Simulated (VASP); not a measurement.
# CrGe3 (Im-3m) in VASP: single point with PBE

Aim: the single point of CrGe3 with PBE.

Program: VASP 6.6.1. These are calculated values, not measurements. Logs are shortened: lines on timing, memory, paths and dates and some standing lists are left out, and cuts for length are marked.

### 1 The cell of the first run

The structure is cubic, space group Im-3m (No. 229). Conventional cell: a = 5.314 Å, b = 5.314 Å, c = 5.314 Å, α = 90.00°, β = 90.00°, γ = 90.00°. Within 3.5 Å of Cr (site symmetry m-3m) lie 6 Ge at 2.66 Å. Within 3.5 Å of Ge (site symmetry 4/mmm) lie 2 Cr at 2.66 Å and 4 Ge at 2.66 Å.

The cell was generated, and may not be a known phase.

### 2 Single point, PBE, collinear spin, ferromagnetic start

File INCAR:

```
SYSTEM = CrGe3
PREC = Accurate ; ENCUT = 500
EDIFF = 1E-6 ; ISMEAR = 0
SIGMA = 0.1 ; LREAL = .False.
LASPH = .True. ; NELM = 200
ALGO = Normal ; ISIF = 2
LWAVE = .False. ; LCHARG = .False.
ISPIN = 2 ; MAGMOM = 3.23 0 0 0
LORBIT = 11 ; LMAXMIX = 4
GGA = PE ; NBANDS = 39
GGA_COMPAT = .False.
```

File KPOINTS:

```
Automatic mesh
0
Gamma
  12 12 12
  0 0 0
```

File POSCAR:

```
CrGe3
1.0
   -2.6568835329      2.6568835329      2.6568835329
    2.6568835329     -2.6568835329      2.6568835329
    2.6568835329      2.6568835329     -2.6568835329
Cr Ge
1 3
Direct
    0.0000000000      0.0000000000      0.0000000000
    0.5000000000      0.5000000000      0.0000000000
    0.5000000000      0.0000000000      0.5000000000
    0.0000000000      0.5000000000      0.5000000000
```

Potentials or basis: VASP PAW PBE potentials, release 64 (Cr_pv, Ge_d).

Command:

```console
cat potpaw_PBE.64/Cr_pv/POTCAR potpaw_PBE.64/Ge_d/POTCAR > POTCAR
mpirun -np 1 vasp_std > vasp.out
```

OUTCAR:

```text
SYSTEM = CrGe3
   PREC = Accurate
   ENCUT = 500
   EDIFF = 1E-6
   ISMEAR = 0
   LREAL = .False.
   LASPH = .True.
   NELM = 200
   ISIF = 2
   ISPIN = 2
   LORBIT = 11
   GGA = PE

 ion  position               nearest neighbor table
   1  0.000  0.000  0.000-   2 2.66   3 2.66   4 2.66   4 2.66   3 2.66   2 2.66
   2  0.500  0.500  0.000-   1 2.66   3 2.66   4 2.66   3 2.66   4 2.66   1 2.66
   3  0.500  0.000  0.500-   1 2.66   2 2.66   4 2.66   2 2.66   1 2.66   4 2.66
   4  0.000  0.500  0.500-   1 2.66   2 2.66   3 2.66   1 2.66   2 2.66   3 2.66

  LATTYP: Found a body centered cubic cell.
 ALAT       =     5.3137670658

  Lattice vectors:

 A1 = (  -2.6568835329,   2.6568835329,   2.6568835329)
 A2 = (   2.6568835329,  -2.6568835329,   2.6568835329)
 A3 = (   2.6568835329,   2.6568835329,  -2.6568835329)

Analysis of symmetry for initial positions (statically):
=====================================================================
 Subroutine PRICEL returns:
 Original cell was already a primitive cell.

 Routine SETGRP: Setting up the symmetry group for a
 body centered cubic supercell.

 Subroutine GETGRP returns: Found 48 space group operations
 (whereof 48 operations were pure point group operations)
 out of a pool of 48 trial point group operations.

The static configuration has the point symmetry O_h .

Analysis of symmetry for dynamics (positions and initial velocities):
=====================================================================
 Subroutine PRICEL returns:
 Original cell was already a primitive cell.

 Routine SETGRP: Setting up the symmetry group for a
 body centered cubic supercell.

 Subroutine GETGRP returns: Found 48 space group operations
 (whereof 48 operations were pure point group operations)
 out of a pool of 48 trial point group operations.

The dynamic configuration has the point symmetry O_h .

Analysis of structural, dynamic, and magnetic symmetry:
=====================================================================
 Subroutine PRICEL returns:
 Original cell was already a primitive cell.

 Routine SETGRP: Setting up the symmetry group for a
 body centered cubic supercell.

 Subroutine GETGRP returns: Found 48 space group operations
 (whereof 48 operations were pure point group operations)
 out of a pool of 48 trial point group operations.

The overall configuration has the point symmetry O_h .

 Subroutine INISYM returns: Found 48 space group operations
 (whereof 48 operations are pure point group operations),
 and found     1 'primitive' translations

----------------------------------------------------------------------------------------

                                     Primitive cell

  volume of cell :      75.0201

  direct lattice vectors                    reciprocal lattice vectors
    -2.656883533  2.656883533  2.656883533     0.000000000  0.188190409  0.188190409
     2.656883533 -2.656883533  2.656883533     0.188190409  0.000000000  0.188190409
     2.656883533  2.656883533 -2.656883533     0.188190409  0.188190409  0.000000000

  length of vectors
     4.601857269  4.601857269  4.601857269     0.266141429  0.266141429  0.266141429

  position of ions in fractional coordinates (direct lattice)
     0.000000000  0.000000000  0.000000000
     0.500000000  0.500000000  0.000000000
     0.500000000  0.000000000  0.500000000
     0.000000000  0.500000000  0.500000000

  ion indices of the primitive-cell ions
   primitive index   ion index
                 1           1
                 2           2
                 3           3
                 4           4

----------------------------------------------------------------------------------------

 KPOINTS: Automatic mesh

Automatic generation of k-mesh.
 Grid dimensions read from file:
 generate k-points for:   12   12   12

 Generating k-lattice:

  Cartesian coordinates                     Fractional coordinates (reciprocal lattice)
     0.000000000  0.015682534  0.015682534     0.083333333  0.000000000  0.000000000
     0.015682534  0.000000000  0.015682534     0.000000000  0.083333333  0.000000000
     0.015682534  0.015682534  0.000000000     0.000000000  0.000000000  0.083333333

  Length of vectors
     0.022178452  0.022178452  0.022178452

  Shift w.r.t. Gamma in fractional coordinates (k-lattice)
     0.000000000  0.000000000  0.000000000

 Subroutine IBZKPT returns following result:
 ===========================================

 Found     72 irreducible k-points:

 Following reciprocal coordinates:
            Coordinates               Weight
  0.000000  0.000000  0.000000      1.000000
  0.083333  0.000000  0.000000     12.000000
  0.166667  0.000000  0.000000     12.000000
  0.250000  0.000000  0.000000     12.000000
  0.333333  0.000000  0.000000     12.000000
  0.416667  0.000000  0.000000     12.000000
[... 16 lines left out ...]
  0.333333  0.083333  0.083333     24.000000
  0.416667  0.083333  0.083333     12.000000
 [... further k-points ...]
   k-points           NKPTS =     72   k-points in BZ     NKDIM =     72   number of bands    NBANDS=     39
   number of dos      NEDOS =    301   number of ions     NIONS =      4
   total plane-waves  NPLWV =  46656
   dimension x,y,z NGX =    36 NGY =   36 NGZ =   36
   dimension x,y,z NGXF=    72 NGYF=   72 NGZF=   72
   ions per type =               1   3
   NGX,Y,Z   is equivalent  to a cutoff of  13.01, 13.01, 13.01 a.u.
   NGXF,Y,Z  is equivalent  to a cutoff of  26.01, 26.01, 26.01 a.u.
 SYSTEM =  CrGe3
   PREC   = accura    normal or accurate (medium, high low for compatibility)
   ISTART =      0    job   : 0-new  1-cont  2-samecut
   ICHARG =      2    charge: 1-file 2-atom 10-const
   ISPIN  =      2    spin polarized calculation?
   LNONCOLLINEAR =      F non collinear calculations
   LSORBIT =      F    spin-orbit coupling
   LASPH  =      T    aspherical Exc in radial PAW
   ENCUT  =  500.0 eV  36.75 Ry    6.06 a.u.   8.39  8.39  8.39*2*pi/ulx,y,z
   NELM   =    200;   NELMIN=  2; NELMDL= -5     # of ELM steps
   EDIFF  = 0.1E-05   stopping-criterion for ELM
   LREAL  =      F    real-space projection
   EDIFFG = 0.1E-04   stopping-criterion for IOM
   NSW    =      0    number of steps for IOM
   IBRION =     -1    ionic relax: 0-MD 1-quasi-New 2-CG
   NFREE  =      0    steps in history (QN), initial steepest desc. (CG)
   ISIF   =      2    stress and relaxation
   ISYM   =      2    0-nonsym 1-usesym 2-fastsym
   POTIM  = 0.5000    time-step for ionic-motion
   TEBEG  =    0.0;   TEEND  =   0.0 temperature during run
   PSTRESS=    0.0 pullay stress
   NELECT =      54.0000    total number of electrons
   NUPDOWN=      -1.0000    fix difference up-down
   EMIN   =  10.00;   EMAX   =-10.00  energy-range for DOS
   EFERMI =   0.00;   METHOD = LEGACY
   ISMEAR =     0;   SIGMA  =   0.10  broadening in eV -4-tet -1-fermi 0-gaus
   EFERMI_NEDOS =   21; number of points for ismear=-14 and -15
   IALGO  =     38    algorithm
   IMIX   =      4    mixing-type and parameters
     AMIX     =   0.40;   BMIX     =  1.00
     AMIX_MAG =   1.60;   BMIX_MAG =  1.00
  volume/ion in A,a.u.               =      18.76       126.57
  Fermi-wavevector in a.u.,A,eV,Ry     =   1.467169  2.772548 29.287708  2.152586
  Thomas-Fermi vector in A             =   2.582819
   LORBIT       =     11    0 simple, 1 ext, 2 COOP (PROOUT), +10 PAW based schemes
   GGA     = PE    functional components
   LHFCALC =     F    Hartree Fock is set to
   AEXX    =    0.0000 exact exchange contribution
   IVDW    =     0    specifies the selected vdW correction
   LEPSILON=     F    determine dielectric tensor
   LRPA    =     F    only Hartree local field effects (RPA)
 spin polarized calculation
 Gauss-broadening in eV      SIGMA  =   0.10
  energy-cutoff  :      500.00
  volume of cell :       75.02
 maximum number of plane-waves:      1926
 NGX is ok and might be reduce to    36
   NGX = 17   NGY = 17   NGZ = 17

 number of electron      54.0000006 magnetization       3.1131906

 Free energy of the ion-electron system (eV)
  ---------------------------------------------------
  ext. energy  EPLUGINS =         0.00000000
  ---------------------------------------------------
  free energy    TOTEN  =       -21.25435378 eV

  energy without entropy =      -21.24247286  energy(sigma->0) =      -21.24841332

 E-fermi :   6.1537     XC(G=0): -11.1194

 val. band max:        6.1503179400   @ k =  -0.3333   0.4167   0.1667
 cond. band min:       6.1551489493   @ k =  -0.3333   0.4167   0.2500
 fundamental gap:      0.0048310093
 Fermi energy:         6.1536840553

 spin component 1

 k-point     1 :       0.0000    0.0000    0.0000
  band No.  band energies     occupation
      1     -37.6099      1.00000
      2     -37.6099      1.00000
      3     -37.6099      1.00000
      4     -18.3405      1.00000
      5     -18.3405      1.00000
      6     -18.2233      1.00000
[... 31 lines left out ...]
     38      14.7920      0.00000
     39      14.7920      0.00000
[... 964 lines left out ...]
     38      14.2480      0.00000
     39      14.2521      0.00000

 [... further k-points ...]

 spin component 2

 k-point     1 :       0.0000    0.0000    0.0000
  band No.  band energies     occupation
      1     -34.5570      1.00000
      2     -34.5570      1.00000
      3     -34.5570      1.00000
      4     -18.3417      1.00000
      5     -18.3417      1.00000
      6     -18.2288      1.00000
[... 31 lines left out ...]
     38      14.9520      0.00000
     39      14.9520      0.00000
[... 964 lines left out ...]
     38      14.5260      0.00000
     39      16.5158      0.00000

 [... further k-points ...]

------------------------ aborting loop because EDIFF is reached ----------------------------------------

  FORCE on cell =-STRESS in cart. coord.  units (eV):
  Direction    XX          YY          ZZ          XY          YZ          ZX
  --------------------------------------------------------------------------------------
  -------------------------------------------------------------------------------------
  Total       -0.0725849     -0.0725849     -0.0725849      0.0000000     -0.0000000      0.0000000
  in kB       -1.5501710     -1.5501710     -1.5501710      0.0000000     -0.0000000      0.0000000
  external PRESSURE =      -1.5501710 kB  Pullay stress =       0.0000000 kB

 VOLUME and BASIS-vectors are now :
 -----------------------------------------------------------------------------
  energy-cutoff  :      500.00
  volume of cell :       75.02
      direct lattice vectors                 reciprocal lattice vectors
    -2.656883533  2.656883533  2.656883533     0.000000000  0.188190409  0.188190409
     2.656883533 -2.656883533  2.656883533     0.188190409  0.000000000  0.188190409
     2.656883533  2.656883533 -2.656883533     0.188190409  0.188190409  0.000000000

 POSITION                                       TOTAL-FORCE (eV/Angst)
 -----------------------------------------------------------------------------------
      0.00000      0.00000      0.00000         0.000000      0.000000      0.000000
      0.00000      0.00000      2.65688        -0.000000      0.000000     -0.000000
      0.00000      2.65688      0.00000         0.000000     -0.000000      0.000000
      2.65688      0.00000      0.00000        -0.000000      0.000000     -0.000000
 -----------------------------------------------------------------------------------
    total drift:                                0.000000      0.000000     -0.000000

  FREE ENERGIE OF THE ION-ELECTRON SYSTEM (eV)
  ---------------------------------------------------
  free  energy   TOTEN  =       -21.2543537776 eV

  energy  without entropy=      -21.2424728565  energy(sigma->0) =      -21.24841332

 total charge

# of ion       s       p       d       tot
------------------------------------------
    1        0.277   6.182   4.124  10.582
    2        1.202   1.081  10.019  12.303
    3        1.202   1.081  10.019  12.303
    4        1.202   1.081  10.019  12.303
--------------------------------------------------
tot          3.884   9.425  34.181  47.491

 magnetization (x)

# of ion       s       p       d       tot
------------------------------------------
    1        0.028   0.015   3.001   3.043
    2       -0.010  -0.034   0.005  -0.040
    3       -0.010  -0.034   0.005  -0.040
    4       -0.010  -0.034   0.005  -0.040
--------------------------------------------------
tot         -0.004  -0.089   3.016   2.923
```

Wall time 6.1 min (1 thread of Intel Xeon 8259CL, shared host); peak memory 0.43 GiB.

Results:

- Free energy: -21.2544 eV
- Pressure: -0.2 GPa
- Net moment: 3.11 μB per cell
- Site moments: Cr +3.04; Ge -0.04 μB
- Valence electrons inside the program's atomic spheres: Cr 10.58; Ge 12.30

Levels at points of the mesh, in eV from the Fermi level:
Spin up:
| k point | band 25 | band 26 | band 27 | band 28 | band 29 | band 30 | band 31 | band 32 | band 33 | band 34 |
| --- | --- | --- | --- | --- | --- | --- | --- | --- | --- | --- |
| (0.00, 0.00, 0.00) | -1.49 | -1.49 | -1.49 | -0.12 | -0.12 | -0.12 | 0.15 | 0.15 | 3.31 | 5.17 |
| (0.50, 0.00, 0.00) | -1.32 | -1.26 | -1.01 | -0.17 | 0.20 | 1.65 | 1.98 | 2.17 | 4.10 | 5.53 |
| (0.50, 0.50, 0.50) | -1.05 | -1.05 | -1.05 | -0.12 | -0.12 | 2.08 | 2.08 | 2.08 | 5.56 | 6.38 |
Spin down:
```
           k point  band 21  band 22  band 23  band 24  band 25  band 26  band 27  band 28  band 29  band 30
(0.00, 0.00, 0.00)    -5.02    -2.51    -2.51    -2.51     0.05     0.05     0.05     0.82     0.82     0.82
(0.50, 0.00, 0.00)    -6.06    -3.55    -2.80    -1.16    -1.05     0.93     1.97     1.97     2.04     2.27
(0.50, 0.50, 0.50)    -4.85    -4.85    -4.85    -4.71     1.84     1.84     1.84     2.03     2.03     2.16
```
